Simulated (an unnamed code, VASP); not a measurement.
## LaN: VASP beside the unnamed code

```xyz
4
Lattice="4.1362 0.0000 0.0000 -2.0681 3.5821 0.0000 0.0000 0.0000 5.9226" Properties=species:S:1:pos:R:3 pbc="T T T"
La    0.0000    2.3880    5.9081
La    2.0681    1.1940    2.9468
N     0.0000    2.3880    2.4428
N     2.0681    1.1940    5.4041
```

Alike in both runs: task single point; functional HSE06; k mesh 3 × 3 × 2; no spin polarisation.

|  | VASP | unnamed code |
| --- | --- | --- |
| version | VASP 6.6.1 | unnamed code |
| potentials or method | VASP PAW PBE potentials, release 64 (La, N), cutoff 520 eV | plane waves, PAW |
| occupations | gaussian, width 0.01 eV | fixed |
| valence electrons in the cell | 32 | 32 |

VASP gave:

| Item | Value |
| --- | --- |
| gap on the k mesh at the Fermi level (eV) | 2.16 |

Q: Estimate the unnamed code's values.

A: gap on the k mesh at the Fermi level (eV): 2.12.

The k mesh is coarse, so the values compare programs but aren't converged. Neither program's run includes spin-orbit coupling.
